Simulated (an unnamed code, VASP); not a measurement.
One calculation of TaN, two programs

File INCAR:

```
PREC = Accurate
ENCUT = 700
EDIFF = 1E-6
ISMEAR = -1
SIGMA = 0.02
LREAL = False
LASPH = True
NELM = 120
ALGO = Normal
ISIF = 2
LWAVE = False
LCHARG = False
GGA = PS
NBANDS = 36
GGA_COMPAT = False
```

KPOINTS

```
Automatic mesh
0
Gamma
  8 8 11
```

POSCAR

```
TaN
1.0
    5.1910000000      0.0000000000      0.0000000000
   -2.5955000000      4.4955378710      0.0000000000
    0.0000000000      0.0000000000      2.9080000000
Ta N
3 3
Direct
    0.6666666667      0.3333333333      0.5000000000
    0.3333333333      0.6666666667      0.5000000000
    0.0000000000      0.0000000000      0.0000000000
    0.0000000000      0.5000000000      0.0000000000
    0.5000000000      0.5000000000      0.0000000000
    0.5000000000      0.0000000000      0.0000000000
```

Input for the unnamed code:

```yaml
crystal:
  lattice:
    - [5.191, 0.0, 0.0]
    - [-2.5955, 4.495537871, 0.0]
    - [0.0, 0.0, 2.908]
  atoms:
    - { symbol: Ta, position: [0.6666666667, 0.3333333333, 0.5] }
    - { symbol: Ta, position: [0.3333333333, 0.6666666667, 0.5] }
    - { symbol: Ta, position: [0.0, 0.0, 0.0] }
    - { symbol: "N", position: [0.0, 0.5, 0.0] }
    - { symbol: "N", position: [0.5, 0.5, 0.0] }
    - { symbol: "N", position: [0.5, 0.0, 0.0] }
hamiltonian:
  xc: pbesol
  pseudopotentials: { kind: paw }
kpoints:
  mp_grid: { grid: [8, 8, 11] }
scf:
  occupations: { method: fermi_dirac, width: 0.02 }
  convergence: { dr2_threshold: 1.0e-09 }
basis:
  ecutwfc: 600
output:
  eigenvalues: true
  forces: true
  stress: true
```

Alike in both runs: task single point; functional PBEsol; k mesh 8 × 8 × 11; occupations fermi-dirac, width 0.02 eV; no spin polarisation.

|  | VASP | unnamed code |
| --- | --- | --- |
| version | VASP 6.6.1 | unnamed code |
| potentials or method | VASP PAW PBE potentials, release 64 (Ta_sv_GW, N) | scalar-relativistic, plane waves, PAW |
| plane-wave cutoff (eV) | 700 | 600 |
| valence electrons in the cell | 54 | 54 |

The unnamed code gave:

```
gap on the k mesh at the Fermi level (eV)                     : none
pressure (GPa)                                                : 1.0
traceless stress, the component that is largest in VASP (GPa) : -0.57
```

Q: Which values does VASP return?

A: gap on the k mesh at the Fermi level (eV): none; pressure (GPa): 1.1; traceless stress, the component that is largest in VASP (GPa): -0.44.

VASP's potentials were made for PBE, not for PBEsol. A gap of «none» marks a metal or a gap that the smearing closes. The functional is the same, so the differences come from potentials, cutoffs and numerics. The unnamed code's warnings: stress scf threshold loose.

Spin-orbit coupling is off throughout.

How long it took:

- unnamed code: 6.6 s of wall time on 4 threads of an Intel Xeon at 2.5 GHz (Skylake/Cascade Lake), started by `dft run input.yaml --threads 4 --pin off --max-ram 14336MiB --backend cpu --events-out ev --progress --plain --runs-dir out`.

Each run was timed once on a host shared with other jobs, which can slow it. A time includes anything else that the run computed. The unnamed code was a development build.
